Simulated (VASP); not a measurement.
# InSb (lda) (Imm2) in VASP: relaxation of the atoms with LDA

Aim: the relaxation of the atoms of InSb (lda) with LDA.

Program: VASP 6.6.1. These are calculated values, not measurements. Logs are shortened: lines on timing, memory, paths and dates and some standing lists are left out, and cuts for length are marked.

## Step 1: The cell of the first run

The structure is orthorhombic, space group Imm2 (No. 44). Conventional cell: a = 4.516 Å, b = 4.595 Å, c = 6.386 Å, α = 90.00°, β = 90.00°, γ = 90.00°. Within 3.7 Å of In (site symmetry mm2) lie 4 Sb at 2.78 to 2.79 Å. Sb (site symmetry mm2) has 4 In at 2.78 to 2.79 Å within 3.7 Å.

## Step 2: Relaxation of the atoms, LDA (strained cell)

The input, INCAR:

```
  PREC = Accurate
  ENCUT = 450
  EDIFF = 1E-7
  ISMEAR = 0
  SIGMA = 0.1
  LREAL = False
  LASPH = True
  NELM = 120
  ALGO = Normal
  ISIF = 2
  LWAVE = False
  LCHARG = False
  GGA = CA
  IBRION = 2
  NSW = 60
  EDIFFG = -0.002
  GGA_COMPAT = False
  NELMIN = 4
```

The input, KPOINTS:

```
Automatic mesh
0
Gamma
  10 10 10
```

The input, POSCAR:

```
InSb
1.0
    0.0282200915      3.2212153727      3.1929952812
    3.2212153727      0.0282200915      3.1929952812
    3.2494354642      3.2494354642      0.0000000000
In Sb
1 1
Direct
    0.0015114007      0.0015114007     -0.0015114007
    0.2484885993      0.2484885993      0.2515114007
```

Potentials or basis: VASP PAW LDA potentials, release 64 (In_d, Sb).

Started as:

```sh
$ cat potpaw_LDA.64/In_d/POTCAR potpaw_LDA.64/Sb/POTCAR > POTCAR
$ mpirun -np 1 vasp_std > vasp.out
```

OUTCAR:

```text
PREC = Accurate
   ENCUT = 450
   EDIFF = 1E-7
   ISMEAR = 0
   LREAL = False
   LASPH = True
   NELM = 120
   ISIF = 2
   GGA = CA
   IBRION = 2
   NSW = 60
   EDIFFG = -0.002
   NELMIN = 4

 ion  position               nearest neighbor table
   1  0.002  0.002  0.998-   2 2.78   2 2.78   2 2.79   2 2.79
   2  0.248  0.248  0.252-   1 2.78   1 2.78   1 2.79   1 2.79

  LATTYP: Found a body centered orthorhombic cell.
 ALAT       =     4.5155772313
 B/A-ratio  =     1.0176762501
 C/A-ratio  =     1.4142135624

  Lattice vectors:

 A1 = (   3.2212153727,   0.0282200915,  -3.1929952812)
 A2 = (  -3.2212153727,  -0.0282200915,  -3.1929952812)
 A3 = (   0.0282200915,   3.2212153727,   3.1929952812)

Analysis of symmetry for initial positions (statically):
=====================================================================
 Subroutine PRICEL returns:
 Original cell was already a primitive cell.

 Routine SETGRP: Setting up the symmetry group for a
 body centered orthorhombic supercell.

 Subroutine GETGRP returns: Found  4 space group operations
 (whereof  4 operations were pure point group operations)
 out of a pool of  8 trial point group operations.

The static configuration has the point symmetry C_2v.

Analysis of symmetry for dynamics (positions and initial velocities):
=====================================================================
 Subroutine PRICEL returns:
 Original cell was already a primitive cell.

 Routine SETGRP: Setting up the symmetry group for a
 body centered orthorhombic supercell.

 Subroutine GETGRP returns: Found  4 space group operations
 (whereof  4 operations were pure point group operations)
 out of a pool of  8 trial point group operations.

The dynamic configuration has the point symmetry C_2v.

 Subroutine INISYM returns: Found  4 space group operations
 (whereof  4 operations are pure point group operations),
 and found     1 'primitive' translations

----------------------------------------------------------------------------------------

                                     Primitive cell

  volume of cell :      66.2574

  direct lattice vectors                    reciprocal lattice vectors
     0.028220091  3.221215373  3.192995281    -0.156592778  0.156592778  0.156592778
     3.221215373  0.028220091  3.192995281     0.156592778 -0.156592778  0.156592778
     3.249435464  3.249435464  0.000000000     0.153872882  0.153872882 -0.156592778

  length of vectors
     4.535663537  4.535663537  4.595395704     0.271226647  0.271226647  0.268095180

  position of ions in fractional coordinates (direct lattice)
     0.001511401  0.001511401  0.998488599
     0.248488599  0.248488599  0.251511401

  ion indices of the primitive-cell ions
   primitive index   ion index
                 1           1
                 2           2

----------------------------------------------------------------------------------------

 KPOINTS: Automatic mesh

Automatic generation of k-mesh.
 Grid dimensions read from file:
 generate k-points for:   10   10   10

 Generating k-lattice:

  Cartesian coordinates                     Fractional coordinates (reciprocal lattice)
    -0.015659278  0.015659278  0.015659278     0.100000000 -0.000000000  0.000000000
     0.015659278 -0.015659278  0.015659278    -0.000000000  0.100000000  0.000000000
     0.015387288  0.015387288 -0.015659278    -0.000000000 -0.000000000  0.100000000

  Length of vectors
     0.027122665  0.027122665  0.026809518

  Shift w.r.t. Gamma in fractional coordinates (k-lattice)
     0.000000000  0.000000000  0.000000000

 Subroutine IBZKPT returns following result:
 ===========================================

[... 54 lines left out ...]
   ISYM   =      2    0-nonsym 1-usesym 2-fastsym
   POTIM  = 0.5000    time-step for ionic-motion
   TEBEG  =    0.0;   TEEND  =   0.0 temperature during run
   PSTRESS=    0.0 pullay stress
   NELECT =      18.0000    total number of electrons
   NUPDOWN=      -1.0000    fix difference up-down
   EMIN   =  10.00;   EMAX   =-10.00  energy-range for DOS
   EFERMI =   0.00;   METHOD = LEGACY
   ISMEAR =     0;   SIGMA  =   0.10  broadening in eV -4-tet -1-fermi 0-gaus
   EFERMI_NEDOS =   21; number of points for ismear=-14 and -15
   IALGO  =     38    algorithm
   IMIX   =      4    mixing-type and parameters
     AMIX     =   0.40;   BMIX     =  1.00
     AMIX_MAG =   1.60;   BMIX_MAG =  1.00
  volume/ion in A,a.u.               =      33.13       223.56
  Fermi-wavevector in a.u.,A,eV,Ry     =   1.060281  2.003640 15.295603  1.124195
  Thomas-Fermi vector in A             =   2.195656
   LORBIT       =      0    0 simple, 1 ext, 2 COOP (PROOUT), +10 PAW based schemes
   GGA     = CA    functional components
   LHFCALC =     F    Hartree Fock is set to
   AEXX    =    0.0000 exact exchange contribution
   IVDW    =     0    specifies the selected vdW correction
   LEPSILON=     F    determine dielectric tensor
   LRPA    =     F    only Hartree local field effects (RPA)
 conjugate gradient relaxation of ions
 non-spin polarized calculation
 Gauss-broadening in eV      SIGMA  =   0.10
  energy-cutoff  :      450.00
  volume of cell :       66.26
 maximum number of plane-waves:      1448
   NGX = 15   NGY = 15   NGZ = 15

--------------------------------------- Ionic step        1  -------------------------------------------

 number of electron      17.9999998 magnetization

 Free energy of the ion-electron system (eV)
  ---------------------------------------------------
  ext. energy  EPLUGINS =         0.00000000
  ---------------------------------------------------
  free energy    TOTEN  =        -8.21161218 eV

  energy without entropy =       -8.21144658  energy(sigma->0) =       -8.21152938

------------------------ aborting loop because EDIFF is reached ----------------------------------------

  FORCE on cell =-STRESS in cart. coord.  units (eV):
  Direction    XX          YY          ZZ          XY          YZ          ZX
  --------------------------------------------------------------------------------------
  -------------------------------------------------------------------------------------
  Total        0.2582873      0.2582873      0.3600493     -0.2182459      0.0000000      0.0000000
  in kB        6.2456715      6.2456715      8.7063889     -5.2774255      0.0000000      0.0000000
  external PRESSURE =       7.0659106 kB  Pullay stress =       0.0000000 kB

 VOLUME and BASIS-vectors are now :
 -----------------------------------------------------------------------------
  energy-cutoff  :      450.00
  volume of cell :       66.26
      direct lattice vectors                 reciprocal lattice vectors
     0.028220091  3.221215373  3.192995281    -0.156592778  0.156592778  0.156592778
     3.221215373  0.028220091  3.192995281     0.156592778 -0.156592778  0.156592778
     3.249435464  3.249435464  0.000000000     0.153872882  0.153872882 -0.156592778

 POSITION                                       TOTAL-FORCE (eV/Angst)
 -----------------------------------------------------------------------------------
      3.24944      3.24944      0.00965         0.000000      0.000000      0.006708
      1.62472      1.62472      1.58685        -0.000000     -0.000000     -0.006708
 -----------------------------------------------------------------------------------
    total drift:                               -0.000000     -0.000000     -0.000444

  FREE ENERGIE OF THE ION-ELECTRON SYSTEM (eV)
  ---------------------------------------------------
  free  energy   TOTEN  =        -8.2116121841 eV

  energy  without entropy=       -8.2114465754  energy(sigma->0) =       -8.21152938

--------------------------------------- Ionic step        2  -------------------------------------------

 number of electron      17.9999998 magnetization

 Free energy of the ion-electron system (eV)
  ---------------------------------------------------
  ext. energy  EPLUGINS =         0.00000000
  ---------------------------------------------------
  free energy    TOTEN  =        -8.21161480 eV

  energy without entropy =       -8.21144957  energy(sigma->0) =       -8.21153219

 E-fermi :   5.2245     XC(G=0):  -9.1011

 val. band max:        5.2203200742   @ k =   0.0000   0.0000   0.0000
 cond. band min:       5.5587785256   @ k =   0.5000   0.0000   0.0000
 fundamental gap:      0.3384584514
 Fermi energy:         5.2244695071

 k-point     1 :       0.0000    0.0000    0.0000
  band No.  band energies     occupation
      1      -9.4484      2.00000
      2      -9.4482      2.00000
      3      -9.4468      2.00000
      4      -9.3535      2.00000
      5      -9.3527      2.00000
      6      -5.7699      2.00000
      7       4.9420      1.99994
      8       5.0918      1.93946
      9       5.2020      1.24978
     10       5.2203      1.04679
     11       8.0188      0.00000
     12       8.0689      0.00000
     13       8.1493      0.00000
[... 354 lines left out ...]
  band No.  band energies     occupation
      1      -9.5212      2.00000
      2      -9.4122      2.00000
      3      -9.4089      2.00000
      4      -9.3698      2.00000
      5      -9.3452      2.00000
      6      -4.3267      2.00000
      7       0.0954      2.00000
      8       2.9546      2.00000
      9       3.0693      2.00000
     10       6.4786      0.00000
     11       7.4507      0.00000
     12      11.0128      0.00000
     13      11.5584      0.00000

 [... further k-points ...]
[... 5 lines left out ...]
  --------------------------------------------------------------------------------------
  -------------------------------------------------------------------------------------
  Total        0.2618971      0.2618971      0.3635746     -0.2129420      0.0000000      0.0000000
  in kB        6.3329600      6.3329600      8.7916339     -5.1491735      0.0000000      0.0000000
  external PRESSURE =       7.1525180 kB  Pullay stress =       0.0000000 kB

 VOLUME and BASIS-vectors are now :
 -----------------------------------------------------------------------------
  energy-cutoff  :      450.00
  volume of cell :       66.26
      direct lattice vectors                 reciprocal lattice vectors
     0.028220091  3.221215373  3.192995281    -0.156592778  0.156592778  0.156592778
     3.221215373  0.028220091  3.192995281     0.156592778 -0.156592778  0.156592778
     3.249435464  3.249435464  0.000000000     0.153872882  0.153872882 -0.156592778

 POSITION                                       TOTAL-FORCE (eV/Angst)
 -----------------------------------------------------------------------------------
      3.24944      3.24944      0.00998         0.000000      0.000000      0.001715
      1.62472      1.62472      1.58652         0.000000      0.000000     -0.001715
 -----------------------------------------------------------------------------------
    total drift:                               -0.000000     -0.000000     -0.001118

  FREE ENERGIE OF THE ION-ELECTRON SYSTEM (eV)
  ---------------------------------------------------
  free  energy   TOTEN  =        -8.2116148031 eV

  energy  without entropy=       -8.2114495726  energy(sigma->0) =       -8.21153219

 reached required accuracy - stopping structural energy minimisation
```

It took 72 s on 1 thread of Intel Xeon 6975P-C, shared host; peak memory 0.26 GiB.

Results:

| Item | Value |
| --- | --- |
| Free energy | -8.2116 eV |
| Energy gained by relaxing | 0.0 meV/atom |
| Ionic steps | 2 |
| Pressure after relaxing | 0.7 GPa |

Final structure:
```
In Sb
1.0
     0.02822    3.22122    3.19300
     3.22122    0.02822    3.19300
     3.24944    3.24944    0.00000
In Sb
1 1
Cartesian
  3.2494 3.2494 0.0100
  1.6247 1.6247 1.5865
```

Levels at points of the mesh, in eV from the Fermi level:
```tsv
k point	band 6	band 7	band 8	band 9	band 10	band 11	band 12	band 13
(0.00, 0.00, 0.00)	-10.99	-0.28	-0.13	-0.02	0.00	2.79	2.84	2.92
(0.50, 0.00, 0.00)	-9.53	-5.84	-1.20	-1.09	0.33	3.65	3.72	5.83
(0.50, 0.50, 0.00)	-8.90	-6.12	-2.53	-2.36	1.01	1.25	8.10	8.19
(0.00, 0.00, 0.50)	-9.58	-5.87	-1.07	-1.07	0.49	3.74	3.76	5.91
(0.50, 0.00, 0.50)	-8.92	-6.16	-2.40	-2.40	1.16	1.20	8.08	8.14
```

Caveat: the cell differs from its parent crystal (strained cell); spin-orbit coupling is left out, which moves the levels of the heavy elements.
